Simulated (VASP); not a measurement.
# MnHg (P4/mmm) in VASP: single point with PBEsol

Aim: the single point of MnHg with PBEsol.

All numbers are computed with VASP 6.6.1; they aren't measurements. Logs are shortened: lines on timing, memory, paths and dates and some standing lists are left out, and cuts for length are marked.

**1. The cell of the first run**

The structure is tetragonal, space group P4/mmm (No. 123). The conventional cell has a = 3.288 Å, b = 3.288 Å, c = 3.313 Å, α = 90.00°, β = 90.00°, γ = 90.00°. Within 3.8 Å of Mn (site symmetry 4/mmm) lie 8 Hg at 2.85 Å and 6 Mn at 3.29 to 3.31 Å. Within 3.8 Å of Hg (site symmetry 4/mmm) lie 8 Mn at 2.85 Å and 6 Hg at 3.29 to 3.31 Å.

**2. Single point, PBEsol, collinear spin, ferromagnetic start**

Contents of INCAR:

```
PREC = Accurate
ENCUT = 520
EDIFF = 1E-6
ISMEAR = 0
SIGMA = 0.15
LREAL = F
LASPH = T
NELM = 150
ALGO = Normal
ISIF = 2
LWAVE = F
LCHARG = F
ISPIN = 2
MAGMOM = 4.21 0
LORBIT = 11
LMAXMIX = 4
GGA = PS
NBANDS = 24
```

Contents of KPOINTS:

```
regular mesh
0
Gamma
  14 14 14
```

Contents of POSCAR:

```
MnHg
1.0
    3.2880000000      0.0000000000      0.0000000000
    0.0000000000      3.2880000000      0.0000000000
    0.0000000000      0.0000000000      3.3130000000
Mn Hg
1 1
Direct
    0.5000000000      0.5000000000      0.5000000000
    0.0000000000      0.0000000000      0.0000000000
```

Potentials or basis: VASP PAW PBE potentials, release 64 (Mn_pv, Hg).

The run is started by

```bash
$ cat potpaw_PBE.64/Mn_pv/POTCAR potpaw_PBE.64/Hg/POTCAR > POTCAR
$ mpirun -np 1 vasp_std > vasp.out
```

OUTCAR:

```text
PREC = Accurate
   ENCUT = 520
   EDIFF = 1E-6
   ISMEAR = 0
   LREAL = F
   LASPH = T
   NELM = 150
   ISIF = 2
   ISPIN = 2
   LORBIT = 11
   GGA = PS

 ion  position               nearest neighbor table
   1  0.500  0.500  0.500-   2 2.85   2 2.85   2 2.85   2 2.85   2 2.85   2 2.85   2 2.85   2 2.85

   2  0.000  0.000  0.000-   1 2.85   1 2.85   1 2.85   1 2.85   1 2.85   1 2.85   1 2.85   1 2.85

  LATTYP: Found a simple tetragonal cell.
 ALAT       =     3.2880000000
 C/A-ratio  =     1.0076034063

  Lattice vectors:

 A1 = (   3.2880000000,   0.0000000000,   0.0000000000)
 A2 = (   0.0000000000,   3.2880000000,   0.0000000000)
 A3 = (   0.0000000000,   0.0000000000,   3.3130000000)

Analysis of symmetry for initial positions (statically):
=====================================================================
 Subroutine PRICEL returns:
 Original cell was already a primitive cell.

 Routine SETGRP: Setting up the symmetry group for a
 simple tetragonal supercell.

 Subroutine GETGRP returns: Found 16 space group operations
 (whereof 16 operations were pure point group operations)
 out of a pool of 16 trial point group operations.

The static configuration has the point symmetry D_4h.

Analysis of symmetry for dynamics (positions and initial velocities):
=====================================================================
 Subroutine PRICEL returns:
 Original cell was already a primitive cell.

 Routine SETGRP: Setting up the symmetry group for a
 simple tetragonal supercell.

 Subroutine GETGRP returns: Found 16 space group operations
 (whereof 16 operations were pure point group operations)
 out of a pool of 16 trial point group operations.

The dynamic configuration has the point symmetry D_4h.

Analysis of structural, dynamic, and magnetic symmetry:
=====================================================================
 Subroutine PRICEL returns:
 Original cell was already a primitive cell.

 Routine SETGRP: Setting up the symmetry group for a
 simple tetragonal supercell.

 Subroutine GETGRP returns: Found 16 space group operations
 (whereof 16 operations were pure point group operations)
 out of a pool of 16 trial point group operations.

The overall configuration has the point symmetry D_4h.

 Subroutine INISYM returns: Found 16 space group operations
 (whereof 16 operations are pure point group operations),
 and found     1 'primitive' translations

----------------------------------------------------------------------------------------

                                     Primitive cell

  volume of cell :      35.8167

  direct lattice vectors                    reciprocal lattice vectors
     3.288000000  0.000000000  0.000000000     0.304136253  0.000000000  0.000000000
     0.000000000  3.288000000  0.000000000     0.000000000  0.304136253  0.000000000
     0.000000000  0.000000000  3.313000000     0.000000000  0.000000000  0.301841232

  length of vectors
     3.288000000  3.288000000  3.313000000     0.304136253  0.304136253  0.301841232

  position of ions in fractional coordinates (direct lattice)
     0.500000000  0.500000000  0.500000000
     0.000000000  0.000000000  0.000000000

  ion indices of the primitive-cell ions
   primitive index   ion index
                 1           1
                 2           2

----------------------------------------------------------------------------------------

 KPOINTS: regular mesh

Automatic generation of k-mesh.
 Grid dimensions read from file:
 generate k-points for:   14   14   14

 Generating k-lattice:

  Cartesian coordinates                     Fractional coordinates (reciprocal lattice)
     0.021724018  0.000000000  0.000000000     0.071428571  0.000000000  0.000000000
     0.000000000  0.021724018  0.000000000     0.000000000  0.071428571  0.000000000
     0.000000000  0.000000000  0.021560088     0.000000000  0.000000000  0.071428571

  Length of vectors
     0.021724018  0.021724018  0.021560088

  Shift w.r.t. Gamma in fractional coordinates (k-lattice)
     0.000000000  0.000000000  0.000000000

 Subroutine IBZKPT returns following result:
 ===========================================

 Found    288 irreducible k-points:

 Following reciprocal coordinates:
            Coordinates               Weight
  0.000000  0.000000  0.000000      1.000000
  0.071429  0.000000  0.000000      4.000000
  0.142857  0.000000  0.000000      4.000000
  0.214286  0.000000  0.000000      4.000000
  0.285714  0.000000  0.000000      4.000000
  0.357143  0.000000  0.000000      4.000000
[... 16 lines left out ...]
  0.285714  0.214286  0.000000      8.000000
  0.357143  0.214286  0.000000      8.000000
 [... further k-points ...]
   k-points           NKPTS =    288   k-points in BZ     NKDIM =    288   number of bands    NBANDS=     24
   number of dos      NEDOS =    301   number of ions     NIONS =      2
   total plane-waves  NPLWV =  16128
   dimension x,y,z NGX =    24 NGY =   24 NGZ =   28
   dimension x,y,z NGXF=    48 NGYF=   48 NGZF=   56
   ions per type =               1   1
   NGX,Y,Z   is equivalent  to a cutoff of  12.13, 12.13, 14.05 a.u.
   NGXF,Y,Z  is equivalent  to a cutoff of  24.27, 24.27, 28.10 a.u.
 SYSTEM =  unknown system
   PREC   = accura    normal or accurate (medium, high low for compatibility)
   ISTART =      0    job   : 0-new  1-cont  2-samecut
   ICHARG =      2    charge: 1-file 2-atom 10-const
   ISPIN  =      2    spin polarized calculation?
   LNONCOLLINEAR =      F non collinear calculations
   LSORBIT =      F    spin-orbit coupling
   LASPH  =      T    aspherical Exc in radial PAW
   ENCUT  =  520.0 eV  38.22 Ry    6.18 a.u.   6.11  6.11  6.16*2*pi/ulx,y,z
   NELM   =    150;   NELMIN=  2; NELMDL= -5     # of ELM steps
   EDIFF  = 0.1E-05   stopping-criterion for ELM
   LREAL  =      F    real-space projection
[... 7 lines left out ...]
   TEBEG  =    0.0;   TEEND  =   0.0 temperature during run
   PSTRESS=    0.0 pullay stress
   NELECT =      25.0000    total number of electrons
   NUPDOWN=      -1.0000    fix difference up-down
   EMIN   =  10.00;   EMAX   =-10.00  energy-range for DOS
   EFERMI =   0.00;   METHOD = LEGACY
   ISMEAR =     0;   SIGMA  =   0.15  broadening in eV -4-tet -1-fermi 0-gaus
   EFERMI_NEDOS =   21; number of points for ismear=-14 and -15
   IALGO  =     38    algorithm
   IMIX   =      4    mixing-type and parameters
     AMIX     =   0.40;   BMIX     =  1.00
     AMIX_MAG =   1.60;   BMIX_MAG =  1.00
  volume/ion in A,a.u.               =      17.91       120.85
  Fermi-wavevector in a.u.,A,eV,Ry     =   1.452200  2.744260 28.693127  2.108885
  Thomas-Fermi vector in A             =   2.569610
   LORBIT       =     11    0 simple, 1 ext, 2 COOP (PROOUT), +10 PAW based schemes
   GGA     = PS    functional components
   LHFCALC =     F    Hartree Fock is set to
   AEXX    =    0.0000 exact exchange contribution
   IVDW    =     0    specifies the selected vdW correction
   LEPSILON=     F    determine dielectric tensor
   LRPA    =     F    only Hartree local field effects (RPA)
 spin polarized calculation
 Gauss-broadening in eV      SIGMA  =   0.15
  energy-cutoff  :      520.00
  volume of cell :       35.82
 maximum number of plane-waves:       984
   NGX = 13   NGY = 13   NGZ = 13

 number of electron      25.0000000 magnetization       3.8689483

 Free energy of the ion-electron system (eV)
  ---------------------------------------------------
  ext. energy  EPLUGINS =         0.00000000
  ---------------------------------------------------
  free energy    TOTEN  =        -9.56408394 eV

  energy without entropy =       -9.54378078  energy(sigma->0) =       -9.55393236

 E-fermi :   5.4889     XC(G=0): -11.9310

 val. band max:        5.4887533940   @ k =   0.2143   0.0714   0.2857
 cond. band min:       5.4893398619   @ k =   0.3571   0.0000   0.0000
 fundamental gap:      0.0005864679
 Fermi energy:         5.4889108508

 spin component 1

 k-point     1 :       0.0000    0.0000    0.0000
  band No.  band energies     occupation
      1     -44.4513      1.00000
      2     -44.4454      1.00000
      3     -44.4454      1.00000
      4      -4.3164      1.00000
      5      -2.8180      1.00000
      6      -2.8065      1.00000
[... 16 lines left out ...]
     23      22.6381      0.00000
     24      26.4762      0.00000

 k-point     2 :       0.0714    0.0000    0.0000
  band No.  band energies     occupation
      1     -44.4512      1.00000
      2     -44.4464      1.00000
      3     -44.4454      1.00000
      4      -4.2346      1.00000
      5      -2.7961      1.00000
      6      -2.7749      1.00000
[... 586 lines left out ...]
 k-point    24 :       0.3571    0.2143    0.0000
  band No.  band energies     occupation
      1     -44.4597      1.00000
      2     -44.4514      1.00000
      3     -44.4498      1.00000
      4      -2.7191      1.00000
      5      -2.4370      1.00000
      6      -2.0354      1.00000
[... 16 lines left out ...]
     23      23.7481      0.00000
     24      23.8680      0.00000

 [... further k-points ...]

 spin component 2

 k-point     1 :       0.0000    0.0000    0.0000
  band No.  band energies     occupation
      1     -40.4900      1.00000
      2     -40.4866      1.00000
      3     -40.4866      1.00000
      4      -4.0547      1.00000
      5      -2.7845      1.00000
      6      -2.7702      1.00000
[... 16 lines left out ...]
     23      22.7572      0.00000
     24      27.3854      0.00000

 k-point     2 :       0.0714    0.0000    0.0000
  band No.  band energies     occupation
      1     -40.4900      1.00000
      2     -40.4878      1.00000
      3     -40.4865      1.00000
      4      -3.9737      1.00000
      5      -2.7642      1.00000
      6      -2.7404      1.00000
[... 586 lines left out ...]
 k-point    24 :       0.3571    0.2143    0.0000
  band No.  band energies     occupation
      1     -40.5044      1.00000
      2     -40.4940      1.00000
      3     -40.4881      1.00000
      4      -2.6498      1.00000
      5      -2.3501      1.00000
      6      -2.0345      1.00000
[... 16 lines left out ...]
     23      24.2921      0.00000
     24      24.4156      0.00000

 [... further k-points ...]

------------------------ aborting loop because EDIFF is reached ----------------------------------------

  FORCE on cell =-STRESS in cart. coord.  units (eV):
  Direction    XX          YY          ZZ          XY          YZ          ZX
  --------------------------------------------------------------------------------------
  -------------------------------------------------------------------------------------
  Total       -0.7526820     -0.7526820     -0.7544457      0.0000000      0.0000000      0.0000000
  in kB      -33.6695285    -33.6695285    -33.7484260      0.0000000      0.0000000      0.0000000
  external PRESSURE =     -33.6958277 kB  Pullay stress =       0.0000000 kB

 VOLUME and BASIS-vectors are now :
 -----------------------------------------------------------------------------
  energy-cutoff  :      520.00
  volume of cell :       35.82
      direct lattice vectors                 reciprocal lattice vectors
     3.288000000  0.000000000  0.000000000     0.304136253  0.000000000  0.000000000
     0.000000000  3.288000000  0.000000000     0.000000000  0.304136253  0.000000000
     0.000000000  0.000000000  3.313000000     0.000000000  0.000000000  0.301841232

 POSITION                                       TOTAL-FORCE (eV/Angst)
 -----------------------------------------------------------------------------------
      1.64400      1.64400      1.65650         0.000000      0.000000      0.000000
      0.00000      0.00000      0.00000         0.000000      0.000000      0.000000
 -----------------------------------------------------------------------------------
    total drift:                                0.000000      0.000000     -0.000000

  FREE ENERGIE OF THE ION-ELECTRON SYSTEM (eV)
  ---------------------------------------------------
  free  energy   TOTEN  =        -9.5640839439 eV

  energy  without entropy=       -9.5437807751  energy(sigma->0) =       -9.55393236

 total charge

# of ion       s       p       d       tot
------------------------------------------
    1        0.254   6.181   4.981  11.415
    2        0.814   0.531   9.249  10.594
--------------------------------------------------
tot          1.068   6.711  14.230  22.009

 magnetization (x)

# of ion       s       p       d       tot
------------------------------------------
    1        0.025   0.015   3.737   3.776
    2       -0.045  -0.056   0.047  -0.054
--------------------------------------------------
tot         -0.020  -0.041   3.783   3.722
```

Run time: 3.7 min. Hardware: 1 thread of Intel Xeon Platinum 8488C (Sapphire Rapids), shared host; peak memory 0.45 GiB.

Results:

```
Free energy                                           : -9.5641 eV
Pressure                                              : -3.4 GPa
Net moment                                            : 3.87 μB per cell
Site moments                                          : Mn +3.78; Hg -0.05 μB
Valence electrons inside the program's atomic spheres : Mn 11.41; Hg 10.59
```

Caveat: the cell stands under tension; the PAW data sets were made with another functional, which shifts forces and pressure a little; spin-orbit coupling is left out, which moves the levels of the heavy elements.
